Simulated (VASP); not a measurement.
A run of VASP 6.6.1 is set up as follows.

File INCAR:

```
  ALGO = Normal
  EDIFF = 1E-6
  ENCUT = 690
  GGA = PE
  GGA_COMPAT = False
  ISIF = 2
  ISMEAR = 0
  ISPIN = 2
  LASPH = True
  LCHARG = True
  LELF = True
  LMAXMIX = 4
  LORBIT = 11
  LREAL = False
  LVHAR = True
  LWAVE = False
  MAGMOM = 1.99
  NBANDS = 18
  NELM = 200
  PREC = Accurate
  SIGMA = 0.05
```

File KPOINTS:

```
k-points
0
Gamma
  20 20 20
```

POSCAR

```
Co
1.0
   -1.4047453212      1.4047453212      1.4047453212
    1.4047453212     -1.4047453212      1.4047453212
    1.4047453212      1.4047453212     -1.4047453212
Co
1
Direct
    0.0000000000      0.0000000000      0.0000000000
```

Potentials or basis: VASP PAW PBE potentials, release 64 (Co_sv).

Command:

```sh
$ cat potpaw_PBE.64/Co_sv/POTCAR > POTCAR
$ mpirun -np 1 vasp_std > vasp.out
```

**Question.** Predict the net moment.

**Answer.** 1.74 μB per cell.

**Question.** Predict the site moments.

**Answer.** Co +1.79 μB.

**Question.** Predict the pressure.

**Answer.** -1.2 GPa.

The PBE single point behind this needed 99 s of wall time on one MPI rank of Intel Xeon Platinum 8259CL (Skylake/Cascade Lake). The host was shared with other jobs.
